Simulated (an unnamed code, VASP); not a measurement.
## TaOF in VASP and in the unnamed code

```
Ta O F
1.0
     3.59979    0.00000    0.00000
    -1.79990    3.11751    0.00000
     0.00000    0.00000    2.85038
Ta O F
1 1 1
Direct
  0.00000 0.00000 0.50000
  0.66667 0.33333 0.50000
  0.33333 0.66667 0.00000
```

Change from the starting cell: species swapped into the TaBeB type (P-6m2, No. 187).

Alike in both runs: functional PBE; k mesh 6 × 6 × 6; occupations gaussian, width 0.1 eV; no spin polarisation.

The unnamed code relaxed the structure, and its values are those at the end. VASP's run is a single point on that final structure, the one shown.

```csv
,VASP,unnamed code
version,VASP 6.6.1,unnamed code
potentials or method,"VASP PAW PBE potentials, release 64 (Ta_pv, O, F)","scalar-relativistic, plane waves, PAW"
plane-wave cutoff (eV),520,420
valence electrons in the cell,24,26
```

```csv
,VASP,unnamed code,unnamed code less VASP
gap on the k mesh at the Fermi level (eV),none,none,-
pressure (GPa),0.2,0.0,-0.22
```

A gap of «none» marks a metal or a gap that the smearing closes. VASP's potentials hold 24 valence electrons a cell and the unnamed code's 26, so a difference there can come from the potentials and not from the codes.

The k mesh is coarse, so the values compare programs but aren't converged. Neither program's run includes spin-orbit coupling.

Cost of the runs:

- unnamed code: 12 s of wall time on 1 thread of an Intel Xeon 6975P-C (Granite Rapids), started by `dft run input.yaml --threads 1 --pin off --max-ram 2560MiB --backend cpu --events-out ev --progress --plain --runs-dir out`.

Each time is that of a single run on a host shared with other jobs, which can slow it. The unnamed code's time covers its whole relaxation, of 11 steps. The unnamed code was a development build.
